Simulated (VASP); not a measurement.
# NaPdCS4 (P1) in VASP: single point with PBE

Aim: the single point of NaPdCS4 with PBE.

Program: VASP 6.6.1. These are calculated values, not measurements. Logs are shortened: lines on timing, memory, paths and dates and some standing lists are left out, and cuts for length are marked.

### 1 The cell of the first run

The typed cell holds 14 atoms: a = 7.178 Å, b = 6.889 Å, c = 7.833 Å, α = 62.75°, β = 62.38°, γ = 90.03°.

### 2 Single point, PBE

The input, INCAR:

```
PREC = Accurate
ENCUT = 600
EDIFF = 1E-6
ISMEAR = -1
SIGMA = 0.1
LREAL = False
LASPH = True
NELM = 120
ALGO = Normal
ISIF = 2
LWAVE = False
LCHARG = False
GGA = PE
NBANDS = 58
GGA_COMPAT = False
```

The input, KPOINTS:

```
Automatic mesh
0
Gamma
  3 3 3
  0 0 0.5
```

The input, POSCAR:

```
NaPdCS4
1.0
   -0.0017250000      7.1775540000     -0.0264620000
    6.8883940000     -0.0017250000     -0.0843820000
    3.5139520000      3.6100600000     -5.9973720000
S Pd C Na
8 2 2 2
Direct
    0.2898200000      0.4531720000      0.7638350000
    0.4641330000      0.9698440000      0.7390470000
    0.9641420000      0.7828070000      0.7509590000
    0.7700760000      0.3125940000      0.7035000000
    0.2357000000      0.7121510000      0.2698650000
    0.9816140000      0.2095420000      0.3169660000
    0.4915610000      0.9906400000      0.2917590000
    0.7080260000      0.5298500000      0.2584670000
    0.9964130000      0.4479100000      0.0336400000
    0.4584610000      0.9908830000      0.0240790000
    0.2553950000      0.7300700000      0.5317600000
    0.7458770000      0.2460590000      0.5021080000
    0.2066430000      0.2795360000      0.5162310000
    0.7434620000      0.7483240000      0.5020780000
```

Potentials or basis: VASP PAW PBE potentials, release 64 (S, Pd, C, Na_pv).

Started as:

```console
$ cat potpaw_PBE.64/S/POTCAR potpaw_PBE.64/Pd/POTCAR potpaw_PBE.64/C/POTCAR potpaw_PBE.64/Na_pv/POTCAR > POTCAR
$ mpirun -np 1 vasp_std > vasp.out
```

OUTCAR:

```text
PREC = Accurate
   ENCUT = 600
   EDIFF = 1E-6
   ISMEAR = -1
   LREAL = False
   LASPH = True
   NELM = 120
   ISIF = 2
   GGA = PE

 ion  position               nearest neighbor table
   1  0.290  0.453  0.764-  11 2.06   9 2.17
   2  0.464  0.970  0.739-  12 2.11  10 2.28
   3  0.964  0.783  0.751-  11 2.17   9 2.47
   4  0.770  0.313  0.703-  12 1.91  10 2.43  14 2.73
   5  0.236  0.712  0.270-  10 1.93  11 2.18  13 2.65   7 2.77
   6  0.982  0.210  0.317-  12 1.76   9 2.02
   7  0.492  0.991  0.292-  11 1.89  10 2.22   5 2.77
   8  0.708  0.530  0.258-  12 2.15   9 2.29
   9  0.996  0.448  0.034-   6 2.02   1 2.17   8 2.29   3 2.47
  10  0.458  0.991  0.024-   5 1.93   7 2.22   2 2.28   4 2.43
  11  0.255  0.730  0.532-   7 1.89   1 2.06   3 2.17   5 2.18
  12  0.746  0.246  0.502-   6 1.76   4 1.91   2 2.11   8 2.15
  13  0.207  0.280  0.516-   5 2.65
  14  0.743  0.748  0.502-   4 2.73

  LATTYP: Found a triclinic cell.
 ALAT       =     7.7935078390
 B/A-ratio  =     0.8839294415
 C/A-ratio  =     0.9209720623
 COS(alpha) =     0.0004455548
 COS(beta)  =     0.4550327557
 COS(gamma) =     0.4605684582

  Lattice vectors:

 A1 = (   3.5156770000,  -3.5674940000,  -5.9709100000)
 A2 = (   6.8883940000,  -0.0017250000,  -0.0843820000)
 A3 = (   0.0017250000,  -7.1775540000,   0.0264620000)

Analysis of symmetry for initial positions (statically):
=====================================================================
 Subroutine PRICEL returns:
 Original cell was already a primitive cell.

 Routine SETGRP: Setting up the symmetry group for a
 triclinic supercell.

 Subroutine GETGRP returns: Found  1 space group operations
 (whereof  1 operations were pure point group operations)
 out of a pool of  2 trial point group operations.

The static configuration has the point symmetry C_1 .

Analysis of symmetry for dynamics (positions and initial velocities):
=====================================================================
 Subroutine PRICEL returns:
 Original cell was already a primitive cell.

 Routine SETGRP: Setting up the symmetry group for a
 triclinic supercell.

 Subroutine GETGRP returns: Found  1 space group operations
 (whereof  1 operations were pure point group operations)
 out of a pool of  2 trial point group operations.

The dynamic configuration has the point symmetry C_1 .

 Subroutine INISYM returns: Found  1 space group operations
 (whereof  1 operations are pure point group operations),
 and found     1 'primitive' translations

----------------------------------------------------------------------------------------

                                     Primitive cell

  volume of cell :     293.7340

  direct lattice vectors                    reciprocal lattice vectors
    -0.001725000  7.177554000 -0.026462000     0.001072295  0.139635685  0.084680623
     6.888394000 -0.001725000 -0.084382000     0.146223908  0.000351787  0.085886579
     3.513952000  3.610060000 -5.997372000    -0.002062077 -0.000621059 -0.168321742

  length of vectors
     7.177602987  6.888911031  7.832551485     0.163309774  0.169582014  0.168335518

  position of ions in fractional coordinates (direct lattice)
     0.289820000  0.453172000  0.763835000
     0.464133000  0.969844000  0.739047000
     0.964142000  0.782807000  0.750959000
     0.770076000  0.312594000  0.703500000
     0.235700000  0.712151000  0.269865000
     0.981614000  0.209542000  0.316966000
     0.491561000  0.990640000  0.291759000
     0.708026000  0.529850000  0.258467000
     0.996413000  0.447910000  0.033640000
     0.458461000  0.990883000  0.024079000
     0.255395000  0.730070000  0.531760000
     0.745877000  0.246059000  0.502108000
     0.206643000  0.279536000  0.516231000
     0.743462000  0.748324000  0.502078000

  ion indices of the primitive-cell ions
   primitive index   ion index
                 1           1
                 2           2
                 3           3
                 4           4
                 5           5
                 6           6
                 7           7
                 8           8
                 9           9
                10          10
                11          11
                12          12
                13          13
                14          14

----------------------------------------------------------------------------------------

 KPOINTS: Automatic mesh

Automatic generation of k-mesh.
 Grid dimensions read from file:
 generate k-points for:    3    3    3

 Generating k-lattice:

  Cartesian coordinates                     Fractional coordinates (reciprocal lattice)
     0.000357432  0.046545228  0.028226874     0.333333333  0.000000000  0.000000000
     0.048741303  0.000117262  0.028628860    -0.000000000  0.333333333 -0.000000000
    -0.000687359 -0.000207020 -0.056107247    -0.000000000  0.000000000  0.333333333

  Length of vectors
     0.054436591  0.056527338  0.056111839

  Shift w.r.t. Gamma in fractional coordinates (k-lattice)
     0.000000000  0.000000000  0.500000000

 Subroutine IBZKPT returns following result:
 ===========================================

 Found     14 irreducible k-points:

 Following reciprocal coordinates:
            Coordinates               Weight
  0.000000  0.000000  0.166667      2.000000
  0.333333 -0.000000  0.166667      2.000000
 -0.333333 -0.000000  0.166667      2.000000
  0.000000  0.333333  0.166667      2.000000
  0.333333  0.333333  0.166667      2.000000
 -0.333333  0.333333  0.166667      2.000000
 -0.000000 -0.333333  0.166667      2.000000
  0.333333 -0.333333  0.166667      2.000000
 -0.333333 -0.333333  0.166667      2.000000
  0.000000  0.000000  0.500000      1.000000
  0.333333  0.000000  0.500000      2.000000
  0.000000  0.333333  0.500000      2.000000
  0.333333  0.333333  0.500000      2.000000
 -0.333333  0.333333  0.500000      2.000000
   k-points           NKPTS =     14   k-points in BZ     NKDIM =     14   number of bands    NBANDS=     58
   number of dos      NEDOS =    301   number of ions     NIONS =     14
   total plane-waves  NPLWV = 215040
   dimension x,y,z NGX =    60 NGY =   56 NGZ =   64
   dimension x,y,z NGXF=   120 NGYF=  112 NGZF=  128
   ions per type =               8   2   2   2
   NGX,Y,Z   is equivalent  to a cutoff of  13.90, 13.51, 13.58 a.u.
   NGXF,Y,Z  is equivalent  to a cutoff of  27.79, 27.03, 27.17 a.u.
 SYSTEM =  unknown system
   PREC   = accura    normal or accurate (medium, high low for compatibility)
   ISTART =      0    job   : 0-new  1-cont  2-samecut
   ICHARG =      2    charge: 1-file 2-atom 10-const
   ISPIN  =      1    spin polarized calculation?
   LNONCOLLINEAR =      F non collinear calculations
   LSORBIT =      F    spin-orbit coupling
   LASPH  =      T    aspherical Exc in radial PAW
   ENCUT  =  600.0 eV  44.10 Ry    6.64 a.u.  14.34 13.76 15.64*2*pi/ulx,y,z
   NELM   =    120;   NELMIN=  2; NELMDL= -5     # of ELM steps
   EDIFF  = 0.1E-05   stopping-criterion for ELM
   LREAL  =      F    real-space projection
   EDIFFG = 0.1E-04   stopping-criterion for IOM
   NSW    =      0    number of steps for IOM
   IBRION =     -1    ionic relax: 0-MD 1-quasi-New 2-CG
   NFREE  =      0    steps in history (QN), initial steepest desc. (CG)
   ISIF   =      2    stress and relaxation
   ISYM   =      2    0-nonsym 1-usesym 2-fastsym
   POTIM  = 0.5000    time-step for ionic-motion
   TEBEG  =    0.0;   TEEND  =   0.0 temperature during run
   PSTRESS=    0.0 pullay stress
   NELECT =      90.0000    total number of electrons
   NUPDOWN=      -1.0000    fix difference up-down
   EMIN   =  10.00;   EMAX   =-10.00  energy-range for DOS
   EFERMI =   0.00;   METHOD = LEGACY
   ISMEAR =    -1;   SIGMA  =   0.10  broadening in eV -4-tet -1-fermi 0-gaus
   EFERMI_NEDOS =   21; number of points for ismear=-14 and -15
   IALGO  =     38    algorithm
   IMIX   =      4    mixing-type and parameters
     AMIX     =   0.40;   BMIX     =  1.00
     AMIX_MAG =   1.60;   BMIX_MAG =  1.00
  volume/ion in A,a.u.               =      20.98       141.59
  Fermi-wavevector in a.u.,A,eV,Ry     =   1.103666  2.085626 16.572961  1.218078
  Thomas-Fermi vector in A             =   2.240127
   LORBIT       =      0    0 simple, 1 ext, 2 COOP (PROOUT), +10 PAW based schemes
   GGA     = PE    functional components
   LHFCALC =     F    Hartree Fock is set to
   AEXX    =    0.0000 exact exchange contribution
   IVDW    =     0    specifies the selected vdW correction
   LEPSILON=     F    determine dielectric tensor
   LRPA    =     F    only Hartree local field effects (RPA)
 non-spin polarized calculation
  energy-cutoff  :      600.00
  volume of cell :      293.73
 maximum number of plane-waves:      9835
 NGX is ok and might be reduce to    60

 number of electron      90.0000003 magnetization

 Free energy of the ion-electron system (eV)
  ---------------------------------------------------
  ext. energy  EPLUGINS =         0.00000000
  ---------------------------------------------------
  free energy    TOTEN  =       -61.54558100 eV

  energy without entropy =      -61.24007925  energy(sigma->0) =      -61.39283012

 E-fermi :   2.7888     XC(G=0):  -8.8781

 val. band max:        2.7765220466   @ k =   0.3333   0.3333   0.1667
 cond. band min:       2.7999077523   @ k =   0.3333  -0.0000   0.1667
 fundamental gap:      0.0233857058
 Fermi energy:         2.7888389365

 k-point     1 :       0.0000    0.0000    0.1667
  band No.  band energies     occupation
      1     -19.9829      2.00000
      2     -19.9819      2.00000
      3     -19.9790      2.00000
      4     -19.9748      2.00000
      5     -19.9720      2.00000
      6     -19.9660      2.00000
[... 829 lines left out ...]
     56       8.3094      0.00000
     57       8.5497      0.00000
 [bands above 57 left out]

------------------------ aborting loop because EDIFF is reached ----------------------------------------

  FORCE on cell =-STRESS in cart. coord.  units (eV):
  Direction    XX          YY          ZZ          XY          YZ          ZX
  --------------------------------------------------------------------------------------
  -------------------------------------------------------------------------------------
  Total        2.0430917      0.1572861     11.5511526      3.1912548      2.1255854      3.9304520
  in kB       11.1440803      0.8579201     63.0059696     17.4067566     11.5940438     21.4387209
  external PRESSURE =      25.0026566 kB  Pullay stress =       0.0000000 kB

 VOLUME and BASIS-vectors are now :
 -----------------------------------------------------------------------------
  energy-cutoff  :      600.00
  volume of cell :      293.73
      direct lattice vectors                 reciprocal lattice vectors
    -0.001725000  7.177554000 -0.026462000     0.001072295  0.139635685  0.084680623
     6.888394000 -0.001725000 -0.084382000     0.146223908  0.000351787  0.085886579
     3.513952000  3.610060000 -5.997372000    -0.002062077 -0.000621059 -0.168321742

 POSITION                                       TOTAL-FORCE (eV/Angst)
 -----------------------------------------------------------------------------------
      5.80521      4.83691     -4.62691         0.522481     -0.477865      3.184090
      9.27684      5.99767     -4.52646         0.709994      0.667327      2.347703
      8.02945      9.62984     -4.59535        -1.949385      2.047586      1.508116
      4.62401      8.06640     -4.26591        -1.265012     -0.705390      0.680424
      5.85346      2.66475     -1.68481        -3.265868     -2.312454     -7.287717
      2.55552      8.18949     -1.94462        -1.750534      2.052623     -3.924039
      7.84830      4.57976     -1.84639         0.101785      0.223913     -2.254405
      4.55683      6.01406     -1.61357        -1.247146      0.963955     -2.170564
      3.20187      7.27248     -0.26591         3.141369     -3.847258      3.673920
      6.90941      3.37585     -0.24016         4.196150      2.975002      6.130183
      6.89715      3.75154     -3.25753        -0.049174     -0.740462      0.087518
      3.45805      7.16579     -3.05183         1.260590     -1.317109     -1.713951
      3.73921      3.34633     -3.12509        -0.533504      0.465949     -0.292353
      6.91775      7.14748     -3.09397         0.128255      0.004185      0.031074
 -----------------------------------------------------------------------------------
    total drift:                                0.000035      0.000168      0.000152

  FREE ENERGIE OF THE ION-ELECTRON SYSTEM (eV)
  ---------------------------------------------------
  free  energy   TOTEN  =       -61.5455809971 eV

  energy  without entropy=      -61.2400792497  energy(sigma->0) =      -61.39283012
```

Wall time 15 min (1 thread of Intel Xeon 8259CL, shared host); peak memory 0.67 GiB.

What came out:

| Item | Value |
| --- | --- |
| Free energy | -61.5456 eV |
| Pressure | 2.5 GPa |
| Largest force | 8.314 eV/Å |
| Band gap on the k mesh | zero (bands 45 and 46 overlap by 0.10 eV) |

Forces on the atoms (eV/Å):
```
S    0.522 -0.478  3.184
S    0.710  0.667  2.348
S   -1.949  2.048  1.508
S   -1.265 -0.705  0.680
S   -3.266 -2.312 -7.288
S   -1.751  2.053 -3.924
S    0.102  0.224 -2.254
S   -1.247  0.964 -2.171
Pd   3.141 -3.847  3.674
Pd   4.196  2.975  6.130
C   -0.049 -0.740  0.088
C    1.261 -1.317 -1.714
Na  -0.534  0.466 -0.292
Na   0.128  0.004  0.031
```

Levels at points of the mesh, in eV from the Fermi level:
```tsv
k point	band 42	band 43	band 44	band 45	band 46	band 47	band 48	band 49
(0.00, 0.00, 0.50)	-1.00	-0.64	-0.16	-0.04	0.34	1.75	2.61	2.89
```

Caveat: the stress differs along the axes, from 0 to 6 GPa; forces of over 1 eV/Å act on the atoms, so gaps and moduli don't describe the material at rest.

The gap in the log of VASP goes by the Fermi energy; the results here count the filled bands.